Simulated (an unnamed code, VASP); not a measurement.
Cd2SeS: VASP beside the unnamed code

```
Cd S Se
1.0
     4.19099    0.00000    0.00000
     0.00000    5.92695    0.00000
     0.00000    0.00000    8.60502
Cd S Se
4 2 2
Direct
  0.00000 0.00853 0.00407
  0.50000 0.50853 0.23945
  0.00000 0.98533 0.48789
  0.50000 0.48533 0.75563
  0.50000 0.25166 0.00256
  0.00000 0.75166 0.24096
  0.50000 0.25447 0.49246
  0.00000 0.75447 0.75107
```

Alike in both runs: functional PBE; k mesh 6 × 4 × 4; occupations gaussian, width 0.03 eV; no spin polarisation.

The unnamed code relaxed the structure, and its values are those at the end. VASP's run is a single point on that final structure, the one shown.

|  | VASP | unnamed code |
| --- | --- | --- |
| version | VASP 6.6.1 | unnamed code |
| potentials or method | VASP PAW PBE potentials, release 64 (Cd, S, Se) | scalar-relativistic, plane waves, PAW |
| plane-wave cutoff (eV) | 400 | 420 |
| valence electrons in the cell | 72 | 124 |

The unnamed code gave:

| Quantity | Value |
| --- | --- |
| gap on the k mesh at the Fermi level (eV) | 0.70 |
| least direct gap on the mesh (eV) | 0.70 |
| rms of the force components (eV/Å) | 0.002 |

Q: What did VASP give for the same quantities?

A: gap on the k mesh at the Fermi level (eV): 0.70; least direct gap on the mesh (eV): 0.70; rms of the force components (eV/Å): 0.004.

VASP's potentials hold 72 valence electrons a cell and the unnamed code's 124, so a difference there can come from the potentials and not from the codes.

How long it took:

- unnamed code: 22 s of wall time on 8 threads of an Intel Xeon Platinum 8259CL (Skylake/Cascade Lake), started by `dft run input.yaml --threads 8 --pin off --max-ram 22528MiB --backend cpu --events-out ev --progress --plain --runs-dir out`.

Each run was timed once on a shared host, so it is rough. The unnamed code's time covers its whole relaxation, of 4 steps. The unnamed code was a development build. These times show the scale of the cost.
